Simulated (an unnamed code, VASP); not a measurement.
**GaIr in VASP and in the unnamed code**

INCAR

```
  PREC = Accurate
  ENCUT = 520
  EDIFF = 1E-6
  ISMEAR = 0
  SIGMA = 0.15
  LREAL = F
  LASPH = T
  NELM = 100
  ALGO = Normal
  ISIF = 2
  LWAVE = F
  LCHARG = F
  NBANDS = 18
```

The input KPOINTS:

```
regular mesh
0
Gamma
  16 16 16
```

Contents of POSCAR:

```
GaIr
1.0
    3.0040000000      0.0000000000      0.0000000000
    0.0000000000      3.0040000000      0.0000000000
    0.0000000000      0.0000000000      3.0040000000
Ga Ir
1 1
Direct
    0.0000000000      0.0000000000      0.0000000000
    0.5000000000      0.3002663116      0.3002663116
```

Input for the unnamed code:

```yaml
crystal:
  lattice:
    - [3.004, 0.0, 0.0]
    - [0.0, 3.004, 0.0]
    - [0.0, 0.0, 3.004]
  atoms:
    - { symbol: Ga, position: [0.0, 0.0, 0.0] }
    - { symbol: Ir, position: [0.5, 0.3002663116, 0.3002663116] }
basis:
  ecutwfc: 420
kpoints:
  mp_grid: { grid: [16, 16, 16] }
hamiltonian:
  xc: lda
scf:
  occupations: { method: gaussian, width: 0.15 }
output:
  forces: true
  stress: true
  eigenvalues: true
```

Alike in both runs: task single point; functional LDA; k mesh 16 × 16 × 16; occupations gaussian, width 0.15 eV; no spin polarisation.

|  | VASP | unnamed code |
| --- | --- | --- |
| version | VASP 6.6.1 | unnamed code |
| potentials or method | VASP PAW LDA potentials, release 64 (Ga_d, Ir), cutoff 520 eV | scalar-relativistic, plane waves, PAW |
| valence electrons in the cell | 22 | 30 |

|  | VASP | unnamed code | unnamed code less VASP |
| --- | --- | --- | --- |
| gap on the k mesh at the Fermi level (eV) | none | none | - |
| rms of the force components (eV/Å) | 8.888 | 9.126 | +0.2377 |

LDA's correlation is that of Perdew and Zunger in VASP and of Perdew and Wang (1992) in the unnamed code. Atom by atom the forces differ by 0.238 eV/Å (rms over components). A gap of «none» marks a metal or a gap that the smearing closes. VASP's potentials hold 22 valence electrons a cell and the unnamed code's 30, so a difference there can come from the potentials and not from the codes.

Spin-orbit coupling is off throughout.

Cost of the runs:

- unnamed code: 38 s of wall time on 1 thread (processor not recorded), started by `dft run input.yaml --threads 1 --pin off --max-ram 1228MiB --backend cpu --events-out ev --progress --plain --runs-dir out`.

Each run was timed once on a host shared with other jobs, which can slow it. A run may also have computed things that aren't shown. The unnamed code was a development build. These times show the scale of the cost.
